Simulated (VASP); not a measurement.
# Ni (Fm-3m) in VASP: notebook

The runs below take Ni through single point, with PBE.

All numbers are computed with VASP 6.6.1; they aren't measurements. Logs are shortened: lines on timing, memory, paths and dates and some standing lists are left out, and cuts for length are marked.

**1. The cell of the first run**

Symmetry: Fm-3m, No. 225, cubic system. Conventional cell: a = 3.524 Å, b = 3.524 Å, c = 3.524 Å, α = 90.00°, β = 90.00°, γ = 90.00°. Ni (site symmetry m-3m) has 12 Ni at 2.49 Å within 3.3 Å.

**2. Single point, PBE, collinear spin, ferromagnetic start**

Contents of INCAR:

```
PREC     = Accurate       # precision mode
ENCUT    = 600            # plane-wave cutoff, eV
EDIFF    = 1E-6           # SCF threshold, eV
ISMEAR   = 1              # smearing method
SIGMA    = 0.1            # smearing width, eV
LREAL    = F              # projectors in reciprocal space
LASPH    = T              # aspherical terms in the spheres
NELM     = 200            # most SCF steps
ALGO     = Normal         # electronic algorithm
ISIF     = 2              # what is computed and relaxed
LWAVE    = F              # write WAVECAR
LCHARG   = T              # write CHGCAR
ISPIN    = 2              # spin polarisation
MAGMOM   = 1.5            # initial moments
LORBIT   = 11             # projections on sites
LMAXMIX  = 4              # l up to which the mixer works
GGA      = PE             # functional
LELF     = T              # ELF
LVHAR    = T            
NBANDS   = 15             # bands
GGA_COMPAT= F
```

Contents of KPOINTS:

```
Automatic mesh
0
Gamma
  15 15 15
```

Contents of POSCAR:

```
Ni
1.0
    0.0000000000      1.7619350000      1.7619350000
    1.7619350000      0.0000000000      1.7619350000
    1.7619350000      1.7619350000      0.0000000000
Ni
1
Direct
    0.0000000000      0.0000000000      0.0000000000
```

Potentials or basis: VASP PAW PBE potentials, release 64 (Ni).

The run is started by

```console
cat potpaw_PBE.64/Ni/POTCAR > POTCAR
mpirun -np 1 vasp_std > vasp.out
```

OUTCAR:

```text
PREC = Accurate
   ENCUT = 600
   EDIFF = 1E-6
   ISMEAR = 1
   LREAL = F
   LASPH = T
   NELM = 200
   ISIF = 2
   ISPIN = 2
   LORBIT = 11
   GGA = PE

 ion  position               nearest neighbor table
   1  0.000  0.000  0.000-

  LATTYP: Found a face centered cubic cell.
 ALAT       =     3.5238700000

  Lattice vectors:

 A1 = (   0.0000000000,   1.7619350000,   1.7619350000)
 A2 = (   1.7619350000,   0.0000000000,   1.7619350000)
 A3 = (   1.7619350000,   1.7619350000,   0.0000000000)

Analysis of symmetry for initial positions (statically):
=====================================================================
 Subroutine PRICEL returns:
 Original cell was already a primitive cell.

 Routine SETGRP: Setting up the symmetry group for a
 face centered cubic supercell.

 Subroutine GETGRP returns: Found 48 space group operations
 (whereof 48 operations were pure point group operations)
 out of a pool of 48 trial point group operations.

The static configuration has the point symmetry O_h .

Analysis of symmetry for dynamics (positions and initial velocities):
=====================================================================
 Subroutine PRICEL returns:
 Original cell was already a primitive cell.

 Routine SETGRP: Setting up the symmetry group for a
 face centered cubic supercell.

 Subroutine GETGRP returns: Found 48 space group operations
 (whereof 48 operations were pure point group operations)
 out of a pool of 48 trial point group operations.

The dynamic configuration has the point symmetry O_h .

Analysis of structural, dynamic, and magnetic symmetry:
=====================================================================
 Subroutine PRICEL returns:
 Original cell was already a primitive cell.

 Routine SETGRP: Setting up the symmetry group for a
 face centered cubic supercell.

 Subroutine GETGRP returns: Found 48 space group operations
 (whereof 48 operations were pure point group operations)
 out of a pool of 48 trial point group operations.

The overall configuration has the point symmetry O_h .

 Subroutine INISYM returns: Found 48 space group operations
 (whereof 48 operations are pure point group operations),
 and found     1 'primitive' translations

----------------------------------------------------------------------------------------

                                     Primitive cell

  volume of cell :      10.9396

  direct lattice vectors                    reciprocal lattice vectors
     0.000000000  1.761935000  1.761935000    -0.283778914  0.283778914  0.283778914
     1.761935000  0.000000000  1.761935000     0.283778914 -0.283778914  0.283778914
     1.761935000  1.761935000  0.000000000     0.283778914  0.283778914 -0.283778914

  length of vectors
     2.491752373  2.491752373  2.491752373     0.491519496  0.491519496  0.491519496

  position of ions in fractional coordinates (direct lattice)
     0.000000000  0.000000000  0.000000000

  ion indices of the primitive-cell ions
   primitive index   ion index
                 1           1

----------------------------------------------------------------------------------------

 KPOINTS: Automatic mesh

Automatic generation of k-mesh.
 Grid dimensions read from file:
 generate k-points for:   15   15   15

 Generating k-lattice:

  Cartesian coordinates                     Fractional coordinates (reciprocal lattice)
    -0.018918594  0.018918594  0.018918594     0.066666667  0.000000000  0.000000000
     0.018918594 -0.018918594  0.018918594     0.000000000  0.066666667  0.000000000
     0.018918594  0.018918594 -0.018918594     0.000000000  0.000000000  0.066666667

  Length of vectors
     0.032767966  0.032767966  0.032767966

  Shift w.r.t. Gamma in fractional coordinates (k-lattice)
     0.000000000  0.000000000  0.000000000

 Subroutine IBZKPT returns following result:
 ===========================================

 Found    120 irreducible k-points:

 Following reciprocal coordinates:
            Coordinates               Weight
  0.000000  0.000000  0.000000      1.000000
  0.066667  0.000000  0.000000      8.000000
  0.133333  0.000000  0.000000      8.000000
  0.200000  0.000000  0.000000      8.000000
  0.266667  0.000000  0.000000      8.000000
  0.333333  0.000000  0.000000      8.000000
[... 16 lines left out ...]
  0.133333  0.133333  0.000000      6.000000
  0.200000  0.133333  0.000000     24.000000
 [... further k-points ...]
   k-points           NKPTS =    120   k-points in BZ     NKDIM =    120   number of bands    NBANDS=     15
   number of dos      NEDOS =    301   number of ions     NIONS =      1
   total plane-waves  NPLWV =   8000
   dimension x,y,z NGX =    20 NGY =   20 NGZ =   20
   dimension x,y,z NGXF=    40 NGYF=   40 NGZF=   40
   ions per type =               1
   NGX,Y,Z   is equivalent  to a cutoff of  13.34, 13.34, 13.34 a.u.
   NGXF,Y,Z  is equivalent  to a cutoff of  26.69, 26.69, 26.69 a.u.
 SYSTEM =  unknown system
   PREC   = accura    normal or accurate (medium, high low for compatibility)
   ISTART =      0    job   : 0-new  1-cont  2-samecut
   ICHARG =      2    charge: 1-file 2-atom 10-const
   ISPIN  =      2    spin polarized calculation?
   LNONCOLLINEAR =      F non collinear calculations
   LSORBIT =      F    spin-orbit coupling
   LASPH  =      T    aspherical Exc in radial PAW
   ENCUT  =  600.0 eV  44.10 Ry    6.64 a.u.   4.98  4.98  4.98*2*pi/ulx,y,z
   NELM   =    200;   NELMIN=  2; NELMDL= -5     # of ELM steps
   EDIFF  = 0.1E-05   stopping-criterion for ELM
   LREAL  =      F    real-space projection
   EDIFFG = 0.1E-04   stopping-criterion for IOM
   NSW    =      0    number of steps for IOM
   IBRION =     -1    ionic relax: 0-MD 1-quasi-New 2-CG
   NFREE  =      0    steps in history (QN), initial steepest desc. (CG)
   ISIF   =      2    stress and relaxation
   ISYM   =      2    0-nonsym 1-usesym 2-fastsym
   POTIM  = 0.5000    time-step for ionic-motion
   TEBEG  =    0.0;   TEEND  =   0.0 temperature during run
   PSTRESS=    0.0 pullay stress
   NELECT =      10.0000    total number of electrons
   NUPDOWN=      -1.0000    fix difference up-down
   EMIN   =  10.00;   EMAX   =-10.00  energy-range for DOS
   EFERMI =   0.00;   METHOD = LEGACY
   ISMEAR =     1;   SIGMA  =   0.10  broadening in eV -4-tet -1-fermi 0-gaus
   EFERMI_NEDOS =   21; number of points for ismear=-14 and -15
   IALGO  =     38    algorithm
   IMIX   =      4    mixing-type and parameters
     AMIX     =   0.40;   BMIX     =  1.00
     AMIX_MAG =   1.60;   BMIX_MAG =  1.00
  volume/ion in A,a.u.               =      10.94        73.82
  Fermi-wavevector in a.u.,A,eV,Ry     =   1.588821  3.002436 34.345893  2.524352
  Thomas-Fermi vector in A             =   2.687765
   LORBIT       =     11    0 simple, 1 ext, 2 COOP (PROOUT), +10 PAW based schemes
   GGA     = PE    functional components
   LHFCALC =     F    Hartree Fock is set to
   AEXX    =    0.0000 exact exchange contribution
   IVDW    =     0    specifies the selected vdW correction
   LEPSILON=     F    determine dielectric tensor
   LRPA    =     F    only Hartree local field effects (RPA)
 spin polarized calculation
 Methfessel and Paxton  Order N= 1 SIGMA  =   0.10
  energy-cutoff  :      600.00
  volume of cell :       10.94
 maximum number of plane-waves:       375
   NGX =  9   NGY =  9   NGZ =  9

 number of electron      10.0000010 magnetization       0.6485171

 Free energy of the ion-electron system (eV)
  ---------------------------------------------------
  ext. energy  EPLUGINS =         0.00000000
  ---------------------------------------------------
  free energy    TOTEN  =        -5.47114559 eV

  energy without entropy =       -5.47093842  energy(sigma->0) =       -5.47107654

 E-fermi :   9.3022     XC(G=0): -13.2237

 val. band max:        9.3004621608   @ k =  -0.4667   0.3333   0.1333
 cond. band min:       9.3045347687   @ k =   0.4000   0.2667   0.0000
 fundamental gap:      0.0040726079
 Fermi energy:         9.3021724570

 spin component 1

 k-point     1 :       0.0000    0.0000    0.0000
  band No.  band energies     occupation
      1       0.3268      1.00000
      2       6.8560      1.00000
      3       6.8560      1.00000
      4       6.8560      1.00000
      5       8.0360      1.00000
      6       8.0360      1.00000
      7      32.9773      0.00000
      8      36.7950      0.00000
      9      36.7950      0.00000
     10      36.7950      0.00000
     11      39.7089      0.00000
     12      39.7089      0.00000
     13      39.7089      0.00000
     14      42.6946      0.00000
     15      48.9224      0.00000
[... 397 lines left out ...]
 k-point    24 :       0.2000    0.1333    0.0000
  band No.  band energies     occupation
      1       1.8218      1.00000
      2       6.3963      1.00000
      3       7.2100      1.00000
      4       7.2336      1.00000
      5       7.6927      1.00000
      6       8.2074      1.00000
      7      28.9182      0.00000
      8      31.4746      0.00000
      9      31.9478      0.00000
     10      34.2237      0.00000
     11      38.5558      0.00000
     12      43.0989      0.00000
     13      44.8249      0.00000
     14      45.4223      0.00000
     15      50.1791      0.00000

 [... further k-points ...]

 spin component 2

 k-point     1 :       0.0000    0.0000    0.0000
  band No.  band energies     occupation
      1       0.2916      1.00000
      2       7.6422      1.00000
      3       7.6422      1.00000
      4       7.6422      1.00000
      5       8.6320      1.00000
      6       8.6320      1.00000
      7      32.8106      0.00000
      8      36.7750      0.00000
      9      36.7750      0.00000
     10      36.7750      0.00000
     11      39.8156      0.00000
     12      39.8156      0.00000
     13      39.8156      0.00000
     14      42.5711      0.00000
     15      49.1283      0.00000
[... 397 lines left out ...]
 k-point    24 :       0.2000    0.1333    0.0000
  band No.  band energies     occupation
      1       1.7926      1.00000
      2       7.1375      1.00000
      3       7.9668      1.00000
      4       8.0255      1.00000
      5       8.3008      1.00000
      6       8.8192      1.00000
      7      28.9900      0.00000
      8      31.5593      0.00000
      9      31.9145      0.00000
     10      34.1949      0.00000
     11      38.7677      0.00000
     12      43.0818      0.00000
     13      44.7617      0.00000
     14      45.3757      0.00000
     15      50.2492      0.00000

 [... further k-points ...]

------------------------ aborting loop because EDIFF is reached ----------------------------------------

  FORCE on cell =-STRESS in cart. coord.  units (eV):
  Direction    XX          YY          ZZ          XY          YZ          ZX
  --------------------------------------------------------------------------------------
  -------------------------------------------------------------------------------------
  Total       -0.0619672     -0.0619672     -0.0619672     -0.0000000     -0.0000000      0.0000000
  in kB       -9.0755465     -9.0755465     -9.0755465     -0.0000000     -0.0000000      0.0000000
  external PRESSURE =      -9.0755465 kB  Pullay stress =       0.0000000 kB

 VOLUME and BASIS-vectors are now :
 -----------------------------------------------------------------------------
  energy-cutoff  :      600.00
  volume of cell :       10.94
      direct lattice vectors                 reciprocal lattice vectors
     0.000000000  1.761935000  1.761935000    -0.283778914  0.283778914  0.283778914
     1.761935000  0.000000000  1.761935000     0.283778914 -0.283778914  0.283778914
     1.761935000  1.761935000  0.000000000     0.283778914  0.283778914 -0.283778914

 POSITION                                       TOTAL-FORCE (eV/Angst)
 -----------------------------------------------------------------------------------
      0.00000      0.00000      0.00000         0.000000      0.000000      0.000000
 -----------------------------------------------------------------------------------
    total drift:                                0.000000      0.000000      0.000000

  FREE ENERGIE OF THE ION-ELECTRON SYSTEM (eV)
  ---------------------------------------------------
  free  energy   TOTEN  =        -5.4711455937 eV

  energy  without entropy=       -5.4709384219  energy(sigma->0) =       -5.47107654

 total charge

# of ion       s       p       d       tot
------------------------------------------
    1        0.496   0.493   8.310   9.300

 magnetization (x)

# of ion       s       p       d       tot
------------------------------------------
    1       -0.006  -0.025   0.692   0.661
```

It took 54 s on 1 thread of Intel Xeon (Emerald Rapids), shared host; peak memory 0.16 GiB.

What came out:

```yaml
Free_energy: -5.4711 eV
Pressure: -0.9 GPa
Net_moment: 0.65 μB per cell
Site_moments: Ni +0.66 μB
Valence_electrons_inside_the_program's_atomic_spheres: Ni 9.30
```

**3. Single point, PBE, collinear spin, ferromagnetic start**

Contents of INCAR:

```
PREC = Accurate ; ENCUT = 600
EDIFF = 1E-6 ; ISMEAR = 1
SIGMA = 0.15 ; LREAL = F
LASPH = T ; NELM = 200
ALGO = Normal ; ISIF = 2
LWAVE = F ; LCHARG = T
ISPIN = 2 ; MAGMOM = 1.5
LORBIT = 11 ; LMAXMIX = 4
GGA = PE ; LELF = T
LVHAR = T ; NBANDS = 15
GGA_COMPAT = F
```

KPOINTS is that of step 2.

POSCAR is that of step 2.

Potentials or basis: VASP PAW PBE potentials, release 64 (Ni).

The run is started by

```console
cat potpaw_PBE.64/Ni/POTCAR > POTCAR
mpirun -np 1 vasp_std > vasp.out
```

OUTCAR:

```text
PREC = Accurate
   ENCUT = 600
   EDIFF = 1E-6
   ISMEAR = 1
   LREAL = F
   LASPH = T
   NELM = 200
   ISIF = 2
   ISPIN = 2
   LORBIT = 11
   GGA = PE

 ion  position               nearest neighbor table
   1  0.000  0.000  0.000-

  LATTYP: Found a face centered cubic cell.
 ALAT       =     3.5238700000

  Lattice vectors:

 A1 = (   0.0000000000,   1.7619350000,   1.7619350000)
 A2 = (   1.7619350000,   0.0000000000,   1.7619350000)
 A3 = (   1.7619350000,   1.7619350000,   0.0000000000)

Analysis of symmetry for initial positions (statically):
=====================================================================
 Subroutine PRICEL returns:
 Original cell was already a primitive cell.

 Routine SETGRP: Setting up the symmetry group for a
 face centered cubic supercell.

 Subroutine GETGRP returns: Found 48 space group operations
 (whereof 48 operations were pure point group operations)
 out of a pool of 48 trial point group operations.

The static configuration has the point symmetry O_h .

Analysis of symmetry for dynamics (positions and initial velocities):
=====================================================================
 Subroutine PRICEL returns:
 Original cell was already a primitive cell.

 Routine SETGRP: Setting up the symmetry group for a
 face centered cubic supercell.

 Subroutine GETGRP returns: Found 48 space group operations
 (whereof 48 operations were pure point group operations)
 out of a pool of 48 trial point group operations.

The dynamic configuration has the point symmetry O_h .

Analysis of structural, dynamic, and magnetic symmetry:
=====================================================================
 Subroutine PRICEL returns:
 Original cell was already a primitive cell.

 Routine SETGRP: Setting up the symmetry group for a
 face centered cubic supercell.

 Subroutine GETGRP returns: Found 48 space group operations
 (whereof 48 operations were pure point group operations)
 out of a pool of 48 trial point group operations.

The overall configuration has the point symmetry O_h .

[... 160 lines left out ...]
      6       8.0349      1.00000
      7      32.9774      0.00000
      8      36.7947      0.00000
      9      36.7947      0.00000
     10      36.7947      0.00000
     11      39.7094      0.00000
     12      39.7094      0.00000
     13      39.7094      0.00000
     14      42.6948      0.00000
[... 403 lines left out ...]
      4       7.2354      1.00000
      5       7.6920      1.00000
      6       8.2065      1.00000
      7      28.9184      0.00000
      8      31.4747      0.00000
      9      31.9479      0.00000
     10      34.2236      0.00000
     11      38.5557      0.00000
     12      43.0991      0.00000
     13      44.8249      0.00000
     14      45.4224      0.00000
     15      50.1791      0.00000

 [... further k-points ...]

 spin component 2

 k-point     1 :       0.0000    0.0000    0.0000
  band No.  band energies     occupation
      1       0.2916      1.00000
      2       7.6418      1.00000
      3       7.6418      1.00000
      4       7.6418      1.00000
      5       8.6340      1.00000
      6       8.6340      1.00000
      7      32.8109      0.00000
      8      36.7752      0.00000
      9      36.7752      0.00000
     10      36.7752      0.00000
     11      39.8156      0.00000
     12      39.8156      0.00000
     13      39.8156      0.00000
     14      42.5701      0.00000
[... 403 lines left out ...]
      4       8.0252      1.00000
      5       8.3021      1.00000
      6       8.8210      1.00003
      7      28.9901      0.00000
      8      31.5594      0.00000
      9      31.9144      0.00000
     10      34.1948      0.00000
     11      38.7680      0.00000
     12      43.0818      0.00000
     13      44.7616      0.00000
     14      45.3756      0.00000
     15      50.2489      0.00000

 [... further k-points ...]

------------------------ aborting loop because EDIFF is reached ----------------------------------------

  FORCE on cell =-STRESS in cart. coord.  units (eV):
  Direction    XX          YY          ZZ          XY          YZ          ZX
  --------------------------------------------------------------------------------------
  -------------------------------------------------------------------------------------
  Total       -0.0641086     -0.0641086     -0.0641086      0.0000000      0.0000000      0.0000000
  in kB       -9.3891694     -9.3891694     -9.3891694      0.0000000      0.0000000      0.0000000
  external PRESSURE =      -9.3891694 kB  Pullay stress =       0.0000000 kB

 VOLUME and BASIS-vectors are now :
 -----------------------------------------------------------------------------
  energy-cutoff  :      600.00
  volume of cell :       10.94
      direct lattice vectors                 reciprocal lattice vectors
     0.000000000  1.761935000  1.761935000    -0.283778914  0.283778914  0.283778914
     1.761935000  0.000000000  1.761935000     0.283778914 -0.283778914  0.283778914
     1.761935000  1.761935000  0.000000000     0.283778914  0.283778914 -0.283778914

 POSITION                                       TOTAL-FORCE (eV/Angst)
 -----------------------------------------------------------------------------------
      0.00000      0.00000      0.00000        -0.000000     -0.000000     -0.000000
 -----------------------------------------------------------------------------------
    total drift:                                0.000000      0.000000      0.000000

  FREE ENERGIE OF THE ION-ELECTRON SYSTEM (eV)
  ---------------------------------------------------
  free  energy   TOTEN  =        -5.4713785064 eV

  energy  without entropy=       -5.4704156755  energy(sigma->0) =       -5.47105756

 total charge

# of ion       s       p       d       tot
------------------------------------------
    1        0.496   0.493   8.310   9.300

 magnetization (x)

# of ion       s       p       d       tot
------------------------------------------
    1       -0.006  -0.025   0.692   0.661
```

Wall time 47 s (1 thread of Intel Xeon 8481C, shared host); peak memory 0.16 GiB.

Results:

| Property | Result |
| --- | --- |
| Free energy | -5.4714 eV |
| Pressure | -0.9 GPa |
| Net moment | 0.65 μB per cell |
| Site moments | Ni +0.66 μB |
| Valence electrons inside the program's atomic spheres | Ni 9.30 |

(Part 1 of 2 ends here.)
